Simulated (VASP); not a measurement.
# MgSi11N15 (a cell with a defect) in VASP: further runs

Runs on MgSi11N15 (a cell with a defect). Level: PBE. Tasks: single point.

All numbers are computed with VASP 6.6.1; they aren't measurements. Logs are shortened: lines on timing, memory, paths and dates and some standing lists are left out, and cuts for length are marked.

### Step 1. The cell of the first run

The cell holds a defect, 27 atoms: a = 7.663 Å, b = 7.663 Å, c = 5.852 Å, α = 90.00°, β = 90.00°, γ = 120.00°.

### Step 2. Single point, PBE

Input file INCAR:

```
ALGO     = Normal         # electronic algorithm
EDIFF    = 1E-6           # SCF threshold, eV
ENCUT    = 520            # plane-wave cutoff, eV
GGA      = PE             # functional
GGA_COMPAT= F            
ISIF     = 2              # what is computed and relaxed
ISMEAR   = -1             # smearing method
LASPH    = T              # aspherical terms in the spheres
LCHARG   = T              # write CHGCAR
LELF     = T              # ELF
LREAL    = F              # projectors in reciprocal space
LVHAR    = T            
LWAVE    = F              # write WAVECAR
NBANDS   = 80             # bands
NELECT   = 120.0        
NELM     = 120            # most SCF steps
PREC     = Accurate       # precision mode
SIGMA    = 0.01           # smearing width, eV
```

Input file KPOINTS:

```
k-points
0
Gamma
  1 1 1
```

Input file POSCAR:

```
MgSi11N15
1.0
    7.6633883300      0.0000000000      0.0000000000
   -3.8316941700      6.6366889800      0.0000000000
    0.0000000000      0.0000000000      5.8522780000
Si N Mg
11 15 1
Direct
    0.2144984240      0.8045460633      0.3631584091
    0.3955666393      0.2240608325      0.1251401550
    0.8003546329      0.5838871790      0.1250306286
    0.1808442171      0.3947188275      0.3709958019
    0.5848892181      0.7760368756      0.3646710734
    0.7723505564      0.1911094527      0.1250205634
    0.2145563388      0.8046234129      0.8869758917
    0.9325349607      0.7470156800      0.6250560277
    0.1806279219      0.3945435647      0.8791449027
    0.5849156195      0.7761323917      0.8853322383
    0.8135905638      0.0887103846      0.6249681666
    0.3281177118      0.6600395502      0.3847073995
    0.6554714798      0.3289346581      0.1247522086
    0.9507750701      0.6622298372      0.3643820573
    0.2988926361      0.9572014420      0.1251465918
    0.6621625406      0.7068295473      0.1249498911
    0.3401359359      0.3066437953      0.3617174346
    0.0312906682      0.3379983404      0.1251474144
    0.6923797035      0.0395922571      0.3695716853
    0.3281000504      0.6599525539      0.8654409018
    0.9508578834      0.6623366252      0.8857493648
    0.2050747822      0.9085640071      0.6250190851
    0.7278998054      0.7970711407      0.6250033330
    0.3387973023      0.3052431498      0.8885149349
    0.0394034568      0.3004857416      0.6249713918
    0.6924354420      0.0396382271      0.8804268675
    0.4123690463      0.2115651149      0.6250914808
```

Potentials or basis: VASP PAW PBE potentials, release 64 (Si, N, Mg).

The run is started by

```sh
cat potpaw_PBE.64/Si/POTCAR potpaw_PBE.64/N/POTCAR potpaw_PBE.64/Mg/POTCAR > POTCAR
mpirun -np 1 vasp_gam > vasp.out
```

OUTCAR:

```text
EDIFF = 1E-6
   ENCUT = 520
   GGA = PE
   ISIF = 2
   ISMEAR = -1
   LASPH = T
   LREAL = F
   NELECT = 120.0
   NELM = 120
   PREC = Accurate

 ion  position               nearest neighbor table
   1  0.214  0.805  0.363-  12 1.72  15 1.72  22 1.75  14 1.75   8 2.50   7 2.79   5 2.95   4 3.02
                             7 3.07   3 3.08  27 3.11   2 3.12
   2  0.396  0.224  0.125-  24 1.66  17 1.66  13 1.74  15 1.79  27 2.93  27 2.93   4 2.94   9 2.94
                             3 2.94   6 3.02   7 3.12   1 3.12
   3  0.800  0.584  0.125-  13 1.70  21 1.72  14 1.72  16 1.73   6 2.91   2 2.94   5 3.05  10 3.05
                             1 3.08   7 3.08   8 3.14   8 3.14
   4  0.181  0.395  0.371-  17 1.67  18 1.75  12 1.77  25 1.77   9 2.88   2 2.94   9 2.97  11 3.00
                             5 3.01   1 3.02   6 3.07  27 3.13
   5  0.585  0.776  0.365-  16 1.71  12 1.71  19 1.76  23 1.84  11 2.63  10 2.81   1 2.95   4 3.01
                            10 3.05   3 3.05   6 3.10
   6  0.772  0.191  0.125-  13 1.69  18 1.72  19 1.75  26 1.75   3 2.91   2 3.02   9 3.07   4 3.07
                            11 3.09  11 3.09  10 3.09   5 3.10
   7  0.215  0.805  0.887-  20 1.72  15 1.72  22 1.75  21 1.75   8 2.50   1 2.79  10 2.95   9 3.02
                             1 3.07   3 3.08  27 3.11   2 3.12
   8  0.933  0.747  0.625-  21 1.69  14 1.69  23 1.79  22 1.82   1 2.50   7 2.50   3 3.14   3 3.14

   9  0.181  0.395  0.879-  24 1.66  18 1.75  20 1.77  25 1.77   4 2.88   2 2.94   4 2.97  11 3.00
                            10 3.02   7 3.02   6 3.07  27 3.13
  10  0.585  0.776  0.885-  16 1.71  20 1.71  26 1.76  23 1.84  11 2.63   5 2.81   7 2.95   9 3.02
                             5 3.05   3 3.05   6 3.09
  11  0.814  0.089  0.625-  25 1.68  19 1.70  26 1.70  23 1.99  10 2.63   5 2.63   9 3.00   4 3.00
                             6 3.09   6 3.09
  12  0.328  0.660  0.385-   5 1.71   1 1.72   4 1.77
  13  0.655  0.329  0.125-   6 1.69   3 1.70   2 1.74
  14  0.951  0.662  0.364-   8 1.69   3 1.72   1 1.75
  15  0.299  0.957  0.125-   1 1.72   7 1.72   2 1.79
  16  0.662  0.707  0.125-  10 1.71   5 1.71   3 1.73
  17  0.340  0.307  0.362-   2 1.66   4 1.67  27 1.90
  18  0.031  0.338  0.125-   6 1.72   9 1.75   4 1.75
  19  0.692  0.040  0.370-  11 1.70   6 1.75   5 1.76
  20  0.328  0.660  0.865-  10 1.71   7 1.72   9 1.77
  21  0.951  0.662  0.886-   8 1.69   3 1.72   7 1.75
  22  0.205  0.909  0.625-   1 1.75   7 1.75   8 1.82  27 2.06
  23  0.728  0.797  0.625-   8 1.79   5 1.84  10 1.84  11 1.99
  24  0.339  0.305  0.889-   2 1.66   9 1.66  27 1.90
  25  0.039  0.300  0.625-  11 1.68   4 1.77   9 1.77
  26  0.692  0.040  0.880-  11 1.70   6 1.75  10 1.76
  27  0.412  0.212  0.625-  24 1.90  17 1.90  22 2.06   2 2.93   2 2.93   7 3.11   1 3.11   4 3.13
                             9 3.13

  LATTYP: Found a hexagonal cell.
 ALAT       =     7.6633883300
 C/A-ratio  =     0.7636671597

  Lattice vectors:

 A1 = (   7.6633883300,   0.0000000000,   0.0000000000)
 A2 = (  -3.8316941700,   6.6366889800,   0.0000000000)
 A3 = (   0.0000000000,   0.0000000000,   5.8522780000)

Analysis of symmetry for initial positions (statically):
=====================================================================
 Subroutine PRICEL returns:
 Original cell was already a primitive cell.

 Routine SETGRP: Setting up the symmetry group for a
 hexagonal supercell.

 Subroutine GETGRP returns: Found  1 space group operations
 (whereof  1 operations were pure point group operations)
 out of a pool of 24 trial point group operations.

The static configuration has the point symmetry C_1 .

Analysis of symmetry for dynamics (positions and initial velocities):
=====================================================================
 Subroutine PRICEL returns:
 Original cell was already a primitive cell.

 Routine SETGRP: Setting up the symmetry group for a
 hexagonal supercell.

 Subroutine GETGRP returns: Found  1 space group operations
 (whereof  1 operations were pure point group operations)
 out of a pool of 24 trial point group operations.

The dynamic configuration has the point symmetry C_1 .

 Subroutine INISYM returns: Found  1 space group operations
 (whereof  1 operations are pure point group operations),
 and found     1 'primitive' translations

----------------------------------------------------------------------------------------

                                     Primitive cell

  volume of cell :     297.6441

  direct lattice vectors                    reciprocal lattice vectors
     7.663388330  0.000000000  0.000000000     0.130490582  0.075338772  0.000000000
    -3.831694170  6.636688980  0.000000000     0.000000000  0.150677545  0.000000000
     0.000000000  0.000000000  5.852278000     0.000000000  0.000000000  0.170873632

  length of vectors
     7.663388330  7.663388339  5.852278000     0.150677545  0.150677545  0.170873632

  position of ions in fractional coordinates (direct lattice)
     0.214498424  0.804546063  0.363158409
     0.395566639  0.224060833  0.125140155
     0.800354633  0.583887179  0.125030629
     0.180844217  0.394718828  0.370995802
     0.584889218  0.776036876  0.364671073
     0.772350556  0.191109453  0.125020563
[... 19 lines left out ...]
     0.692435442  0.039638227  0.880426867
     0.412369046  0.211565115  0.625091481

  ion indices of the primitive-cell ions
   primitive index   ion index
                 1           1
                 2           2
                 3           3
                 4           4
                 5           5
                 6           6
[... 19 lines left out ...]
                26          26
                27          27

----------------------------------------------------------------------------------------

 KPOINTS: k-points

Automatic generation of k-mesh.
 Grid dimensions read from file:
 generate k-points for:    1    1    1

 Generating k-lattice:

  Cartesian coordinates                     Fractional coordinates (reciprocal lattice)
     0.130490582  0.075338772  0.000000000     1.000000000  0.000000000  0.000000000
     0.000000000  0.150677545  0.000000000     0.000000000  1.000000000  0.000000000
     0.000000000  0.000000000  0.170873632     0.000000000  0.000000000  1.000000000

  Length of vectors
     0.150677545  0.150677545  0.170873632

  Shift w.r.t. Gamma in fractional coordinates (k-lattice)
     0.000000000  0.000000000  0.000000000

 Subroutine IBZKPT returns following result:
 ===========================================

 Found      1 irreducible k-points:

 Following reciprocal coordinates:
            Coordinates               Weight
  0.000000  0.000000  0.000000      1.000000
   k-points           NKPTS =      1   k-points in BZ     NKDIM =      1   number of bands    NBANDS=     80
   number of dos      NEDOS =    301   number of ions     NIONS =     27
   total plane-waves  NPLWV = 172800
   dimension x,y,z NGX =    60 NGY =   60 NGZ =   48
   dimension x,y,z NGXF=   120 NGYF=  120 NGZF=   96
   ions per type =              11  15   1
   NGX,Y,Z   is equivalent  to a cutoff of  13.02, 13.02, 13.64 a.u.
   NGXF,Y,Z  is equivalent  to a cutoff of  26.03, 26.03, 27.27 a.u.
 SYSTEM =  unknown system
   PREC   = accura    normal or accurate (medium, high low for compatibility)
   ISTART =      0    job   : 0-new  1-cont  2-samecut
   ICHARG =      2    charge: 1-file 2-atom 10-const
   ISPIN  =      1    spin polarized calculation?
   LNONCOLLINEAR =      F non collinear calculations
   LSORBIT =      F    spin-orbit coupling
   LASPH  =      T    aspherical Exc in radial PAW
   ENCUT  =  520.0 eV  38.22 Ry    6.18 a.u.  14.25 14.25 10.88*2*pi/ulx,y,z
   NELM   =    120;   NELMIN=  2; NELMDL= -5     # of ELM steps
   EDIFF  = 0.1E-05   stopping-criterion for ELM
   LREAL  =      F    real-space projection
   EDIFFG = 0.1E-04   stopping-criterion for IOM
   NSW    =      0    number of steps for IOM
   IBRION =     -1    ionic relax: 0-MD 1-quasi-New 2-CG
   NFREE  =      0    steps in history (QN), initial steepest desc. (CG)
   ISIF   =      2    stress and relaxation
   ISYM   =      2    0-nonsym 1-usesym 2-fastsym
   POTIM  = 0.5000    time-step for ionic-motion
   TEBEG  =    0.0;   TEEND  =   0.0 temperature during run
   PSTRESS=    0.0 pullay stress
   NELECT =     120.0000    total number of electrons
   NUPDOWN=      -1.0000    fix difference up-down
   EMIN   =  10.00;   EMAX   =-10.00  energy-range for DOS
   EFERMI =   0.00;   METHOD = LEGACY
   ISMEAR =    -1;   SIGMA  =   0.01  broadening in eV -4-tet -1-fermi 0-gaus
   EFERMI_NEDOS =   21; number of points for ismear=-14 and -15
   IALGO  =     38    algorithm
   IMIX   =      4    mixing-type and parameters
     AMIX     =   0.40;   BMIX     =  1.00
     AMIX_MAG =   1.60;   BMIX_MAG =  1.00
  volume/ion in A,a.u.               =      11.02        74.39
  Fermi-wavevector in a.u.,A,eV,Ry     =   1.209399  2.285432 19.900496  1.462645
  Thomas-Fermi vector in A             =   2.344977
   LORBIT       =      0    0 simple, 1 ext, 2 COOP (PROOUT), +10 PAW based schemes
   GGA     = PE    functional components
   LHFCALC =     F    Hartree Fock is set to
   AEXX    =    0.0000 exact exchange contribution
   IVDW    =     0    specifies the selected vdW correction
   LEPSILON=     F    determine dielectric tensor
   LRPA    =     F    only Hartree local field effects (RPA)
 non-spin polarized calculation
  energy-cutoff  :      520.00
  volume of cell :      297.64
 maximum number of plane-waves:      3980
 NGX is ok and might be reduce to    60
   NGX = 29   NGY = 29   NGZ = 21

 number of electron     119.9999993 magnetization

 Free energy of the ion-electron system (eV)
  ---------------------------------------------------
  ext. energy  EPLUGINS =         0.00000000
  ---------------------------------------------------
  free energy    TOTEN  =      -215.85570529 eV

  energy without entropy =     -215.85570529  energy(sigma->0) =     -215.85570529

 E-fermi :   6.1983     XC(G=0): -10.3664

 val. band max:        5.8740205578   @ k =   0.0000   0.0000   0.0000
 cond. band min:       9.0206260711   @ k =   0.0000   0.0000   0.0000
 fundamental gap:      3.1466055132
 Fermi energy:         6.1982870015

 k-point     1 :       0.0000    0.0000    0.0000
  band No.  band energies     occupation
      1     -12.3680      2.00000
      2     -11.4473      2.00000
      3     -10.5894      2.00000
      4     -10.0048      2.00000
      5      -9.7688      2.00000
      6      -9.7499      2.00000
[... 64 lines left out ...]
     71      12.0122      0.00000
     72      12.2227      0.00000
 [bands above 72 left out]

------------------------ aborting loop because EDIFF is reached ----------------------------------------

  FORCE on cell =-STRESS in cart. coord.  units (eV):
  Direction    XX          YY          ZZ          XY          YZ          ZX
  --------------------------------------------------------------------------------------
  -------------------------------------------------------------------------------------
  Total       -4.4475002     -4.7951765     24.6991730     -4.6971151     -0.0384824     -0.0321447
  in kB      -23.9402848    -25.8117785    132.9522671    -25.2839275     -0.2071452     -0.1730308
  external PRESSURE =      27.7334013 kB  Pullay stress =       0.0000000 kB

 VOLUME and BASIS-vectors are now :
 -----------------------------------------------------------------------------
  energy-cutoff  :      520.00
  volume of cell :      297.64
      direct lattice vectors                 reciprocal lattice vectors
     7.663388330  0.000000000  0.000000000     0.130490582  0.075338772  0.000000000
    -3.831694170  6.636688980  0.000000000     0.000000000  0.150677545  0.000000000
     0.000000000  0.000000000  5.852278000     0.000000000  0.000000000  0.170873632

 POSITION                                       TOTAL-FORCE (eV/Angst)
 -----------------------------------------------------------------------------------
     -1.43899      5.33952      2.12530        -0.005300      0.011665      0.011551
      2.17285      1.48702      0.73235         0.021259     -0.001375      0.000698
      3.89615      3.87508      0.73171        -0.008687      0.011133     -0.000146
     -0.12656      2.61963      2.17117        -0.009097      0.005320      0.016283
      1.50870      5.15032      2.13416         0.009460      0.005406     -0.005230
      5.18655      1.26833      0.73166        -0.009708     -0.017470      0.000617
[... 19 lines left out ...]
      5.15452      0.26307      5.15250         0.008408      0.003396      0.005214
      2.34949      1.40409      3.65821        -0.007472     -0.021392      0.000539
 -----------------------------------------------------------------------------------
    total drift:                                0.000100     -0.000857      0.000069

  FREE ENERGIE OF THE ION-ELECTRON SYSTEM (eV)
  ---------------------------------------------------
  free  energy   TOTEN  =      -215.8557052851 eV

  energy  without entropy=     -215.8557052851  energy(sigma->0) =     -215.85570529
```

Run time: 85 s. Hardware: 1 thread of Intel Xeon (Emerald Rapids), shared host; peak memory 0.38 GiB.

What came out:

```yaml
Free_energy: -215.8557 eV
Largest_force: 0.026 eV/Å
```

Forces on the atoms (eV/Å):
```
Si  -0.005  0.012  0.012
Si   0.021 -0.001  0.001
Si  -0.009  0.011  0.000
Si  -0.009  0.005  0.016
Si   0.009  0.005 -0.005
Si  -0.010 -0.017  0.001
Si  -0.006  0.011 -0.011
Si  -0.009 -0.005  0.000
Si  -0.008  0.004 -0.016
Si   0.010  0.007  0.004
Si  -0.010  0.001  0.002
N   -0.014 -0.009 -0.004
N   -0.008 -0.008 -0.001
N   -0.016 -0.001 -0.017
N   -0.003  0.010  0.000
N    0.025 -0.008  0.001
N    0.004 -0.004 -0.022
N    0.001  0.001  0.000
N    0.008  0.003 -0.008
N   -0.015 -0.010  0.004
N   -0.015 -0.001  0.017
N    0.022  0.003  0.001
N    0.015 -0.011  0.000
N    0.007 -0.001  0.021
N    0.012  0.021  0.000
N    0.008  0.003  0.005
Mg  -0.007 -0.021  0.001
```

Levels at points of the mesh, in eV from the Fermi level:
```tsv
k point	band 58	band 59	band 60	band 61	band 62	band 63
(0.00, 0.00, 0.00)	-0.45	-0.34	-0.32	2.82	3.79	3.87
```

Caveat: the k points lie up to 1.07 Å⁻¹ apart, too coarse for converged energies, forces and pressures; the cell carries a net charge on a neutralising background, which shifts energy and pressure; the cell is charged against a uniform background, so pressure and absolute levels hang on convention.

[end of part 1 of 2]
